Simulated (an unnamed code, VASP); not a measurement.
**Two plane-wave programs on KBr**

Contents of INCAR:

```
PREC = Accurate
ENCUT = 520
EDIFF = 1E-6
ISMEAR = 0
SIGMA = 0.01
LREAL = F
LASPH = T
NELM = 100
ALGO = Normal
ISIF = 2
LWAVE = F
LCHARG = T
GGA = PE
LELF = T
LVHAR = T
NBANDS = 24
```

File KPOINTS:

```
Automatic mesh
0
Gamma
  6 6 4
```

The input POSCAR:

```
KBr
1.0
    4.6883539372      0.0000000000      0.0000000000
   -2.3441769686      4.0602336116      0.0000000000
    0.0000000000      0.0000000000      8.1879510919
K Br
2 2
Direct
    0.0000000000      0.0000000000      0.0000000000
    0.0000000000      0.0000000000      0.5000000000
    0.3333333333      0.6666666667      0.2500000000
    0.6666666667      0.3333333333      0.7500000000
```

Input for the unnamed code:

```yaml
crystal:
  lattice:
    - [4.6883539372, 0.0, 0.0]
    - [-2.3441769686, 4.0602336116, 0.0]
    - [0.0, 0.0, 8.1879510919]
  atoms:
    - { symbol: K, position: [0.0, 0.0, 0.0] }
    - { symbol: K, position: [0.0, 0.0, 0.5] }
    - { symbol: Br, position: [0.3333333333, 0.6666666667, 0.25] }
    - { symbol: Br, position: [0.6666666667, 0.3333333333, 0.75] }
kpoints:
  mp_grid: { grid: [6, 6, 4] }
hamiltonian:
  xc: pbe
scf:
  occupations: { method: fixed }
  n_extra_bands: 5
output:
  forces: true
  stress: true
  eigenvalues: true
```

Alike in both runs: task single point; functional PBE; k mesh 6 × 6 × 4; no spin polarisation.

```csv
,VASP,unnamed code
version,VASP 6.6.1,unnamed code
potentials or method,"VASP PAW PBE potentials, release 64 (K_sv, Br)","plane waves, PAW"
plane-wave cutoff (eV),520,420
occupations,"gaussian, width 0.01 eV",fixed
valence electrons in the cell,32,32
```

|  | VASP | unnamed code | unnamed code less VASP |
| --- | --- | --- | --- |
| gap on the k mesh at the Fermi level (eV) | 4.17 | 4.17 | +0.001 |
| pressure (GPa) | -0.4 | -0.4 | -0.02 |

Time and hardware:

- unnamed code: 2.2 s of wall time on 2 threads of an Arm Neoverse V1, started by `dft run input.yaml --threads 2 --pin off --max-ram 2764MiB --backend cpu --events-out ev --progress --plain --runs-dir out`.

Each time is that of a single run on a shared host, so it is rough. A run may also have computed things that aren't shown. The unnamed code was a development build.
